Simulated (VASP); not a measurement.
Write the native input for VASP 6.6.1 that does the following.

* Task: single point
* Functional: r2SCAN
* Potentials or basis: VASP PAW PBE potentials, release 64 (Ir, S)
* Cutoff: 550 eV
* k mesh: 7 × 7 × 7
* Occupations: methfessel-paxton, width 0.0185 eV
* Spin: no spin polarisation
* Dipole correction: no
* Further INCAR settings: ALGO = Normal; EDIFF = 1e-06; NBANDS = 19

Ir2S:

```xyz
3
Lattice="0.0000 2.9762 2.9762 2.9762 0.0000 2.9762 2.9762 2.9762 0.0000" Properties=species:S:1:pos:R:3 pbc="T T T"
Ir    1.4881    1.4881    1.4881
Ir    4.4643    4.4643    4.4643
S     0.0000    0.0000    0.0000
```

One way to write it, as run:

POSCAR

```
Ir2S
1.0
    0.0000000000      2.9762230000      2.9762230000
    2.9762230000      0.0000000000      2.9762230000
    2.9762230000      2.9762230000      0.0000000000
Ir S
2 1
Direct
    0.2500000000      0.2500000000      0.2500000000
    0.7500000000      0.7500000000      0.7500000000
    0.0000000000      0.0000000000      0.0000000000
```

INCAR.step1

```
SYSTEM = Ir2S
  PREC = Accurate
  ENCUT = 550
  ISMEAR = 1
  SIGMA = 0.0185
  LREAL = .FALSE.
  LASPH = .TRUE.
  NELM = 120
  NBANDS = 19
  GGA = PE
  ALGO = Normal
  EDIFF = 1E-5
  LWAVE = .TRUE.
  LCHARG = .FALSE.
  GGA_COMPAT = .FALSE.
```

INCAR.step2

```
SYSTEM = Ir2S
  PREC = Accurate
  ENCUT = 550
  EDIFF = 1E-6
  ISMEAR = 1
  SIGMA = 0.0185
  LREAL = .FALSE.
  LASPH = .TRUE.
  NELM = 120
  ALGO = Normal
  ISIF = 2
  LWAVE = .FALSE.
  LCHARG = .TRUE.
  METAGGA = R2SCAN
  LMIXTAU = .TRUE.
  LELF = .TRUE.
  LVHAR = .TRUE.
  NBANDS = 19
  ISTART = 1
  GGA_COMPAT = .FALSE.
```

KPOINTS

```
Automatic mesh
0
G
  7 7 7
  0 0 0
```

Potentials or basis: VASP PAW PBE potentials, release 64 (Ir, S).

Run with:

```sh
$ cat potpaw_PBE.64/Ir/POTCAR potpaw_PBE.64/S/POTCAR > POTCAR
$ cp INCAR.step1 INCAR
$ mpirun -np 1 vasp_std > vasp.out
$ cp INCAR.step2 INCAR
$ mpirun -np 1 vasp_std > vasp.out
```

It gave:

The pressure is -27.6 GPa and the band gap on the k mesh is zero (bands 12 and 13 overlap by 1.23 eV).

Caveat: the cell stands under tension; the PAW data sets were made with another functional, which shifts forces and pressure a little; spin-orbit coupling is left out, which moves the levels of the heavy elements.

It took 80 s on 1 thread of Intel(R) Xeon(R) Processor (Emerald Rapids), with other jobs on the host, peak memory 0.2 GiB.
